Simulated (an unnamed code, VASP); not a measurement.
One calculation of AgC2, two programs

```xyz
3
Lattice="0.0000 2.7764 2.7764 2.7764 0.0000 2.7764 2.7764 2.7764 0.0000" Properties=species:S:1:pos:R:3 pbc="T T T"
Ag    0.0000    0.0000    0.0000
C     1.3882    1.3882    1.3882
C     4.1646    4.1646    4.1646
```

Change from the starting cell: species swapped into the ZrO2 type (Fm-3m, No. 225).

Alike in both runs: task relaxation of cell and atoms; functional PBE; k mesh 6 × 6 × 6; occupations gaussian, width 0.2 eV; no spin polarisation.

```csv
,VASP,unnamed code
version,VASP 6.6.1,unnamed code
potentials or method,"VASP PAW PBE potentials, release 64 (Ag, C), cutoff 600 eV","scalar-relativistic, plane waves, PAW"
valence electrons in the cell,19,27
```

```csv
,VASP,unnamed code,unnamed code less VASP
"gap on the k mesh at the Fermi level, each at its own relaxed structure (eV)",none,none,-
relaxed volume (Å³/atom),11.69,11.71,+0.025
relaxed cell length with the largest relative difference (Å),3.674,3.676,+0.0026
```

A gap of «none» marks a metal or a gap that the smearing closes. VASP's potentials hold 19 valence electrons a cell and the unnamed code's 27, so a difference there can come from the potentials and not from the codes.

Noted on VASP's run: the volume moved by over 15 %.

How long it took:

|  | VASP | unnamed code |
| --- | --- | --- |
| wall time | not given | 1.7 s |
| run on | 1 core | 1 thread |
| processor | Intel Xeon Platinum 8559C (Emerald Rapids) | AMD EPYC 9R45 (Zen 5) |
| launch command | `mpirun -np 1 vasp_std > vasp.out` | `dft run input.yaml --threads 1 --pin off --max-ram 2560MiB --backend cpu --events-out ev --progress --plain --runs-dir out` |

Each run was timed once on a host shared with other jobs, which can slow it. The unnamed code's time covers its whole relaxation, of 5 steps. The unnamed code was a development build.
